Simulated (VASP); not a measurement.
A run of VASP 6.6.1 is set up as follows.

Contents of POSCAR:

```
Al2Ru
1.0
   -1.5604216200      1.5604216200      4.2218055900
    1.5604216200     -1.5604216200      4.2218055900
    1.5604216200      1.5604216200     -4.2218055900
Al Ru
2 1
Direct
    0.6592021900      0.6592021900      0.0000000000
    0.3407978100      0.3407978100      0.0000000000
    0.0000000000      0.0000000000      0.0000000000
```

INCAR.step1

```
  ALGO = Normal
  EDIFF = 1E-4
  ENCUT = 520
  GGA = PE
  ISMEAR = 0
  LASPH = True
  LCHARG = False
  LREAL = False
  LWAVE = True
  NBANDS = 17
  NELM = 100
  PREC = Accurate
  SIGMA = 0.05
```

INCAR.step2

```
  ALGO = Normal
  EDIFF = 1E-7
  ENCUT = 520
  ISIF = 2
  ISMEAR = 0
  ISTART = 1
  LASPH = True
  LCHARG = False
  LMIXTAU = True
  LREAL = False
  LWAVE = False
  METAGGA = R2SCAN
  NBANDS = 17
  NELM = 100
  PREC = Accurate
  SIGMA = 0.05
```

Contents of KPOINTS:

```
k-points
0
Gamma
  18 18 18
```

Potentials or basis: VASP PAW PBE potentials, release 64 (Al, Ru_pv).

Command:

```console
$ cat potpaw_PBE.64/Al/POTCAR potpaw_PBE.64/Ru_pv/POTCAR > POTCAR
$ cp INCAR.step1 INCAR
$ mpirun -np 1 vasp_std > vasp.out
$ cp INCAR.step2 INCAR
$ mpirun -np 1 vasp_std > vasp.out
```

Task: Estimate the band gap on the k mesh.

Result: Zero (bands 10 and 11 overlap by 0.04 eV).

Task: Estimate the pressure.

Result: 0.0 GPa.

Forces in eV/Å, atoms in the order of the input:
```
Al   0.000  0.000 -0.003
Al   0.000  0.000  0.003
Ru   0.000  0.000  0.000
```

Caveat: the PAW data sets were made with another functional, which shifts forces and pressure a little.

Cost: the r2SCAN single point behind this (3 atoms in its input) needed 62 min on one MPI rank of virtual AMD Turin. The host was shared with other jobs, which can slow a run.
